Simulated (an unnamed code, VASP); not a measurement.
One calculation of Mg3ZrN2, two programs

The input INCAR:

```
SYSTEM = Mg3ZrN2
  PREC = Accurate
  ENCUT = 840
  EDIFF = 1E-7
  ISMEAR = 0
  SIGMA = 0.2
  LREAL = .False.
  LASPH = .True.
  NELM = 120
  ALGO = Normal
  ISIF = 3
  LWAVE = .False.
  LCHARG = .False.
  GGA = PE
  IBRION = 2
  NSW = 36
  EDIFFG = -0.08
  GGA_COMPAT = .False.
  NELMIN = 4
```

Contents of KPOINTS:

```
Automatic mesh
0
Gamma
  4 4 4
  0 0 0
```

Contents of POSCAR:

```
Mg3ZrN2
1.0
    4.6010861500      0.0000000000      0.0000000000
    0.0000000000      4.6010861500      0.0000000000
    0.0000000000      0.0000000000      4.3839469200
Mg Zr N
3 1 2
Direct
    0.0000000000      0.5000000000      0.5000000000
    0.5000000000      0.0000000000      0.5000000000
    0.0000000000      0.0000000000      0.0000000000
    0.0000000000      0.0000000000      0.5000000000
    0.5000000000      0.5000000000      0.5000000000
    0.5000000000      0.5000000000      0.0000000000
```

Input for the unnamed code:

```yaml
crystal:
  lattice:
    - [4.60108615, 0.0, 0.0]
    - [0.0, 4.60108615, 0.0]
    - [0.0, 0.0, 4.38394692]
  atoms:
    - { symbol: Mg, position: [0.0, 0.5, 0.5] }
    - { symbol: Mg, position: [0.5, 0.0, 0.5] }
    - { symbol: Mg, position: [0.0, 0.0, 0.0] }
    - { symbol: Zr, position: [0.0, 0.0, 0.5] }
    - { symbol: "N", position: [0.5, 0.5, 0.5] }
    - { symbol: "N", position: [0.5, 0.5, 0.0] }
basis:
  ecutwfc: 420
kpoints:
  mp_grid: { grid: [4, 4, 4] }
hamiltonian:
  xc: pbe
scf:
  occupations: { method: gaussian, width: 0.2 }
  lower_state_search: "off"
output:
  forces: true
  stress: true
  eigenvalues: true
relax:
  adjacent_minimum: "off"
  f_tol: 0.08
  max_steps: 16
  cell: { stress_tol: 0.8 }
```

Alike in both runs: task relaxation of cell and atoms; functional PBE; k mesh 4 × 4 × 4; occupations gaussian, width 0.2 eV; no spin polarisation.

```csv
,VASP,unnamed code
version,VASP 6.6.1,unnamed code
potentials or method,"VASP PAW PBE potentials, release 64 (Mg_sv, Zr_sv, N)","scalar-relativistic, plane waves, PAW"
plane-wave cutoff (eV),840,420
valence electrons in the cell,52,52
```

|  | VASP | unnamed code | unnamed code less VASP |
| --- | --- | --- | --- |
| gap on the k mesh at the Fermi level, each at its own relaxed structure (eV) | none | none | - |
| relaxed volume (Å³/atom) | 24.74 | 25.28 | +0.533 |
| relaxed length of the cell vector where the two differ most in proportion (Å) | 5.574 | 5.635 | +0.0615 |

A gap of «none» marks a metal or a gap that the smearing closes.

Noted on VASP's run: the volume moved by over 15 %.

Run times:

- unnamed code: 60 s of wall time on 1 thread of an Intel Xeon Platinum 8259CL (Skylake/Cascade Lake), started by `dft run input.yaml --threads 1 --pin off --max-ram 2560MiB --backend cpu --events-out ev --progress --plain --runs-dir out`.

Each time is that of a single run on a shared host, so it is rough. The unnamed code's time covers its whole relaxation, of 10 steps. The unnamed code was a development build. These times show the scale of the cost.
